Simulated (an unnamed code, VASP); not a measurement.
# Two plane-wave programs on InSb

INCAR

```
SYSTEM = InSb
  PREC = Accurate
  ENCUT = 520
  EDIFF = 1E-6
  ISMEAR = 0
  SIGMA = 0.15
  LREAL = .False.
  LASPH = .True.
  NELM = 80
  ALGO = Normal
  ISIF = 2
  LWAVE = .False.
  LCHARG = .True.
  GGA = PS
  LELF = .True.
  LVHAR = .True.
  NBANDS = 16
```

KPOINTS

```
Automatic mesh
0
Gamma
  12 12 12
  0 0 0
```

Contents of POSCAR:

```
InSb
1.0
    3.5220781000      0.0000000000      0.0000000000
    0.0000000000      3.5220781000      0.0000000000
    0.0000000000      0.0000000000      3.8076520000
In Sb
1 1
Direct
    0.0000000000      0.0000000000      0.0000000000
    0.5000000000      0.5000000000      0.5000000000
```

Input for the unnamed code:

```yaml
crystal:
  lattice:
    - [3.5220781, 0.0, 0.0]
    - [0.0, 3.5220781, 0.0]
    - [0.0, 0.0, 3.807652]
  atoms:
    - { symbol: In, position: [0.0, 0.0, 0.0] }
    - { symbol: Sb, position: [0.5, 0.5, 0.5] }
basis:
  ecutwfc: 420
kpoints:
  mp_grid: { grid: [12, 12, 12] }
hamiltonian:
  xc: pbesol
scf:
  occupations: { method: gaussian, width: 0.15 }
output:
  forces: true
  stress: true
  eigenvalues: true
```

Change from the starting cell: strain -0.0750 x Voigt [1, 1, 0, 0, 0, 0], atoms carried along.

Alike in both runs: task single point; functional PBEsol; k mesh 12 × 12 × 12; occupations gaussian, width 0.15 eV; no spin polarisation.

|  | VASP | unnamed code |
| --- | --- | --- |
| version | VASP 6.6.1 | unnamed code |
| potentials or method | VASP PAW PBE potentials, release 64 (In_d, Sb) | scalar-relativistic, plane waves, PAW |
| plane-wave cutoff (eV) | 520 | 420 |
| valence electrons in the cell | 18 | 28 |

The unnamed code gave:

- gap on the k mesh at the Fermi level (eV): none
- pressure (GPa): 6.6
- traceless stress, the component that is largest in VASP (GPa): -0.29

**Question.** What did VASP give for the same quantities?

**Answer.** gap on the k mesh at the Fermi level (eV): none; pressure (GPa): 6.6; traceless stress, the component that is largest in VASP (GPa): -0.30.

VASP's potentials were made for PBE, not for PBEsol. A gap of «none» marks a metal or a gap that the smearing closes. VASP's potentials hold 18 valence electrons a cell and the unnamed code's 28, so a difference there can come from the potentials and not from the codes.

Spin-orbit coupling is off throughout.
